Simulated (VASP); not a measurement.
# ZrC (Fm-3m) in VASP: single point with PBE

Aim: the single point of ZrC with PBE.

Everything below comes from runs of VASP 6.6.1. Logs are shortened: lines on timing, memory, paths and dates and some standing lists are left out, and cuts for length are marked.

## Step 1: The cell of the first run

It takes space group Fm-3m (No. 225, cubic). Conventional cell: a = 4.730 Å, b = 4.730 Å, c = 4.730 Å, α = 90.00°, β = 90.00°, γ = 90.00°. Zr (site symmetry m-3m) has 6 C at 2.37 Å within 3.1 Å. C (site symmetry m-3m) has 6 Zr at 2.37 Å within 3.1 Å.

## Step 2: Single point, PBE

Input file INCAR:

```
PREC     = Accurate       # precision mode
ENCUT    = 600            # plane-wave cutoff, eV
EDIFF    = 1E-6           # SCF threshold, eV
ISMEAR   = -1             # smearing method
SIGMA    = 0.02           # smearing width, eV
LREAL    = F              # projectors in reciprocal space
LASPH    = T              # aspherical terms in the spheres
NELM     = 120            # most SCF steps
ALGO     = Normal         # electronic algorithm
ISIF     = 2              # what is computed and relaxed
LWAVE    = F              # write WAVECAR
LCHARG   = F              # write CHGCAR
GGA      = PE             # functional
NBANDS   = 15             # bands
GGA_COMPAT= F
```

Input file KPOINTS:

```
Automatic mesh
0
Gamma
  11 11 11
```

Input file POSCAR:

```
ZrC
1.0
    0.0000000000      2.3650000000      2.3650000000
    2.3650000000      0.0000000000      2.3650000000
    2.3650000000      2.3650000000      0.0000000000
Zr C
1 1
Direct
    0.5000000000      0.5000000000      0.5000000000
    0.0000000000      0.0000000000      0.0000000000
```

Potentials or basis: VASP PAW PBE potentials, release 64 (Zr_sv, C).

Started as:

```bash
$ cat potpaw_PBE.64/Zr_sv/POTCAR potpaw_PBE.64/C/POTCAR > POTCAR
$ mpirun -np 1 vasp_std > vasp.out
```

OUTCAR:

```text
PREC = Accurate
   ENCUT = 600
   EDIFF = 1E-6
   ISMEAR = -1
   LREAL = F
   LASPH = T
   NELM = 120
   ISIF = 2
   GGA = PE

 ion  position               nearest neighbor table
   1  0.500  0.500  0.500-   2 2.37   2 2.37   2 2.37   2 2.37   2 2.37   2 2.37
   2  0.000  0.000  0.000-   1 2.37   1 2.37   1 2.37   1 2.37   1 2.37   1 2.37

  LATTYP: Found a face centered cubic cell.
 ALAT       =     4.7300000000

  Lattice vectors:

 A1 = (   0.0000000000,   2.3650000000,   2.3650000000)
 A2 = (   2.3650000000,   0.0000000000,   2.3650000000)
 A3 = (   2.3650000000,   2.3650000000,   0.0000000000)

Analysis of symmetry for initial positions (statically):
=====================================================================
 Subroutine PRICEL returns:
 Original cell was already a primitive cell.

 Routine SETGRP: Setting up the symmetry group for a
 face centered cubic supercell.

 Subroutine GETGRP returns: Found 48 space group operations
 (whereof 48 operations were pure point group operations)
 out of a pool of 48 trial point group operations.

The static configuration has the point symmetry O_h .

Analysis of symmetry for dynamics (positions and initial velocities):
=====================================================================
 Subroutine PRICEL returns:
 Original cell was already a primitive cell.

 Routine SETGRP: Setting up the symmetry group for a
 face centered cubic supercell.

 Subroutine GETGRP returns: Found 48 space group operations
 (whereof 48 operations were pure point group operations)
 out of a pool of 48 trial point group operations.

The dynamic configuration has the point symmetry O_h .

 Subroutine INISYM returns: Found 48 space group operations
 (whereof 48 operations are pure point group operations),
 and found     1 'primitive' translations

----------------------------------------------------------------------------------------

                                     Primitive cell

  volume of cell :      26.4560

  direct lattice vectors                    reciprocal lattice vectors
     0.000000000  2.365000000  2.365000000    -0.211416490  0.211416490  0.211416490
     2.365000000  0.000000000  2.365000000     0.211416490 -0.211416490  0.211416490
     2.365000000  2.365000000  0.000000000     0.211416490  0.211416490 -0.211416490

  length of vectors
     3.344615075  3.344615075  3.344615075     0.366184103  0.366184103  0.366184103

  position of ions in fractional coordinates (direct lattice)
     0.500000000  0.500000000  0.500000000
     0.000000000  0.000000000  0.000000000

  ion indices of the primitive-cell ions
   primitive index   ion index
                 1           1
                 2           2

----------------------------------------------------------------------------------------

 KPOINTS: Automatic mesh

Automatic generation of k-mesh.
 Grid dimensions read from file:
 generate k-points for:   11   11   11

 Generating k-lattice:

  Cartesian coordinates                     Fractional coordinates (reciprocal lattice)
    -0.019219681  0.019219681  0.019219681     0.090909091  0.000000000  0.000000000
     0.019219681 -0.019219681  0.019219681     0.000000000  0.090909091  0.000000000
     0.019219681  0.019219681 -0.019219681     0.000000000  0.000000000  0.090909091

  Length of vectors
     0.033289464  0.033289464  0.033289464

  Shift w.r.t. Gamma in fractional coordinates (k-lattice)
     0.000000000  0.000000000  0.000000000

 Subroutine IBZKPT returns following result:
 ===========================================

 Found     56 irreducible k-points:

 Following reciprocal coordinates:
            Coordinates               Weight
  0.000000  0.000000  0.000000      1.000000
  0.090909  0.000000  0.000000      8.000000
  0.181818  0.000000  0.000000      8.000000
  0.272727  0.000000  0.000000      8.000000
  0.363636  0.000000  0.000000      8.000000
  0.454545  0.000000  0.000000      8.000000
[... 16 lines left out ...]
 -0.272727  0.181818  0.000000     24.000000
 -0.181818  0.181818  0.000000     12.000000
 [... further k-points ...]
   k-points           NKPTS =     56   k-points in BZ     NKDIM =     56   number of bands    NBANDS=     15
   number of dos      NEDOS =    301   number of ions     NIONS =      2
   total plane-waves  NPLWV =  21952
   dimension x,y,z NGX =    28 NGY =   28 NGZ =   28
   dimension x,y,z NGXF=    56 NGYF=   56 NGZF=   56
   ions per type =               1   1
   NGX,Y,Z   is equivalent  to a cutoff of  13.92, 13.92, 13.92 a.u.
   NGXF,Y,Z  is equivalent  to a cutoff of  27.84, 27.84, 27.84 a.u.
 SYSTEM =  unknown system
   PREC   = accura    normal or accurate (medium, high low for compatibility)
   ISTART =      0    job   : 0-new  1-cont  2-samecut
   ICHARG =      2    charge: 1-file 2-atom 10-const
   ISPIN  =      1    spin polarized calculation?
   LNONCOLLINEAR =      F non collinear calculations
   LSORBIT =      F    spin-orbit coupling
   LASPH  =      T    aspherical Exc in radial PAW
   ENCUT  =  600.0 eV  44.10 Ry    6.64 a.u.   6.68  6.68  6.68*2*pi/ulx,y,z
   NELM   =    120;   NELMIN=  2; NELMDL= -5     # of ELM steps
   EDIFF  = 0.1E-05   stopping-criterion for ELM
   LREAL  =      F    real-space projection
   EDIFFG = 0.1E-04   stopping-criterion for IOM
   NSW    =      0    number of steps for IOM
   IBRION =     -1    ionic relax: 0-MD 1-quasi-New 2-CG
   NFREE  =      0    steps in history (QN), initial steepest desc. (CG)
   ISIF   =      2    stress and relaxation
   ISYM   =      2    0-nonsym 1-usesym 2-fastsym
   POTIM  = 0.5000    time-step for ionic-motion
   TEBEG  =    0.0;   TEEND  =   0.0 temperature during run
   PSTRESS=    0.0 pullay stress
   NELECT =      16.0000    total number of electrons
   NUPDOWN=      -1.0000    fix difference up-down
   EMIN   =  10.00;   EMAX   =-10.00  energy-range for DOS
   EFERMI =   0.00;   METHOD = LEGACY
   ISMEAR =    -1;   SIGMA  =   0.02  broadening in eV -4-tet -1-fermi 0-gaus
   EFERMI_NEDOS =   21; number of points for ismear=-14 and -15
   IALGO  =     38    algorithm
   IMIX   =      4    mixing-type and parameters
     AMIX     =   0.40;   BMIX     =  1.00
     AMIX_MAG =   1.60;   BMIX_MAG =  1.00
  volume/ion in A,a.u.               =      13.23        89.27
  Fermi-wavevector in a.u.,A,eV,Ry     =   1.384439  2.616209 26.077880  1.916670
  Thomas-Fermi vector in A             =   2.508943
   LORBIT       =      0    0 simple, 1 ext, 2 COOP (PROOUT), +10 PAW based schemes
   GGA     = PE    functional components
   LHFCALC =     F    Hartree Fock is set to
   AEXX    =    0.0000 exact exchange contribution
   IVDW    =     0    specifies the selected vdW correction
   LEPSILON=     F    determine dielectric tensor
   LRPA    =     F    only Hartree local field effects (RPA)
 non-spin polarized calculation
  energy-cutoff  :      600.00
  volume of cell :       26.46
 maximum number of plane-waves:       903
   NGX = 13   NGY = 13   NGZ = 13

 number of electron      16.0000000 magnetization

 Free energy of the ion-electron system (eV)
  ---------------------------------------------------
  ext. energy  EPLUGINS =         0.00000000
  ---------------------------------------------------
  free energy    TOTEN  =       -19.45821365 eV

  energy without entropy =      -19.45763336  energy(sigma->0) =      -19.45792351

 E-fermi :   9.4515     XC(G=0): -12.0406

 val. band max:        9.4478560990   @ k =   0.0909   0.0000   0.0000
 cond. band min:       9.5468772215   @ k =   0.3636   0.2727   0.0000
 fundamental gap:      0.0990211225
 Fermi energy:         9.4514985650

 k-point     1 :       0.0000    0.0000    0.0000
  band No.  band energies     occupation
      1     -38.7826      2.00000
      2     -16.5050      2.00000
      3     -16.5050      2.00000
      4     -16.5050      2.00000
      5      -1.8419      2.00000
      6      10.3283      0.00000
      7      10.3283      0.00000
      8      10.3283      0.00000
      9      10.4837      0.00000
     10      10.4837      0.00000
     11      10.4837      0.00000
     12      12.1545      0.00000
     13      12.1545      0.00000
     14      16.4920      0.00000
     15      19.8261      0.00000

 k-point     2 :       0.0909    0.0000    0.0000
  band No.  band energies     occupation
      1     -38.7753      2.00000
      2     -16.5727      2.00000
      3     -16.5110      2.00000
      4     -16.5110      2.00000
      5      -1.6610      2.00000
      6       9.1796      2.00000
      7       9.4479      1.09082
      8       9.4479      1.09081
      9      10.8064      0.00000
     10      10.8064      0.00000
     11      11.2176      0.00000
     12      13.0908      0.00000
     13      13.0908      0.00000
     14      16.8904      0.00000
     15      20.3189      0.00000

 k-point     3 :       0.1818    0.0000    0.0000
  band No.  band energies     occupation
      1     -38.7556      2.00000
      2     -16.7501      2.00000
      3     -16.5270      2.00000
      4     -16.5270      2.00000
      5      -1.1551      2.00000
      6       7.7536      2.00000
      7       8.3632      2.00000
      8       8.3632      2.00000
      9      11.3429      0.00000
     10      11.3429      0.00000
     11      11.7339      0.00000
     12      14.7305      0.00000
     13      14.7305      0.00000
     14      17.7646      0.00000
     15      21.5130      0.00000
[... 343 lines left out ...]
 k-point    23 :      -0.2727    0.1818    0.0000
  band No.  band energies     occupation
      1     -38.6989      2.00000
      2     -17.0752      2.00000
      3     -16.7372      2.00000
      4     -16.5637      2.00000
      5       0.2458      2.00000
      6       5.3926      2.00000
      7       6.8873      2.00000
      8       7.2761      2.00000
      9      12.2849      0.00000
     10      13.0876      0.00000
     11      14.1056      0.00000
     12      15.4705      0.00000
     13      18.5827      0.00000
     14      19.0257      0.00000
     15      22.7953      0.00000

 k-point    24 :      -0.1818    0.1818    0.0000
  band No.  band energies     occupation
      1     -38.7210      2.00000
      2     -16.9476      2.00000
      3     -16.6756      2.00000
      4     -16.5352      2.00000
      5      -0.3014      2.00000
      6       6.1606      2.00000
      7       7.2121      2.00000
      8       7.6919      2.00000
      9      11.6104      0.00000
     10      12.7951      0.00000
     11      13.3800      0.00000
     12      14.4833      0.00000
     13      17.8757      0.00000
     14      18.7495      0.00000
     15      22.8040      0.00000

 [... further k-points ...]

------------------------ aborting loop because EDIFF is reached ----------------------------------------

  FORCE on cell =-STRESS in cart. coord.  units (eV):
  Direction    XX          YY          ZZ          XY          YZ          ZX
  --------------------------------------------------------------------------------------
  -------------------------------------------------------------------------------------
  Total       -0.4505543     -0.4505543     -0.4505543      0.0000000      0.0000000      0.0000000
  in kB      -27.2856484    -27.2856484    -27.2856484      0.0000000      0.0000000      0.0000000
  external PRESSURE =     -27.2856484 kB  Pullay stress =       0.0000000 kB

 VOLUME and BASIS-vectors are now :
 -----------------------------------------------------------------------------
  energy-cutoff  :      600.00
  volume of cell :       26.46
      direct lattice vectors                 reciprocal lattice vectors
     0.000000000  2.365000000  2.365000000    -0.211416490  0.211416490  0.211416490
     2.365000000  0.000000000  2.365000000     0.211416490 -0.211416490  0.211416490
     2.365000000  2.365000000  0.000000000     0.211416490  0.211416490 -0.211416490

 POSITION                                       TOTAL-FORCE (eV/Angst)
 -----------------------------------------------------------------------------------
      2.36500      2.36500      2.36500         0.000000      0.000000     -0.000000
      0.00000      0.00000      0.00000        -0.000000     -0.000000      0.000000
 -----------------------------------------------------------------------------------
    total drift:                                0.000000      0.000000      0.000000

  FREE ENERGIE OF THE ION-ELECTRON SYSTEM (eV)
  ---------------------------------------------------
  free  energy   TOTEN  =       -19.4582136536 eV

  energy  without entropy=      -19.4576333621  energy(sigma->0) =      -19.45792351
```

Run time: 37 s. Hardware: 1 thread of AMD EPYC 7R43 (Zen 3), shared host; peak memory 0.14 GiB.

Results:

```yaml
Free_energy: -19.4582 eV
Pressure: -2.7 GPa
Band_gap_on_the_k_mesh: zero (bands 8 and 9 overlap by 1.29 eV)
```

Levels at points of the mesh, in eV from the Fermi level:
```csv
k point,band 4,band 5,band 6,band 7,band 8,band 9,band 10,band 11,band 12,band 13
"(0.00, 0.00, 0.00)",-25.96,-11.29,0.88,0.88,0.88,1.03,1.03,1.03,2.70,2.70
```

The gap in the log of VASP goes by the Fermi energy; the results here count the filled bands.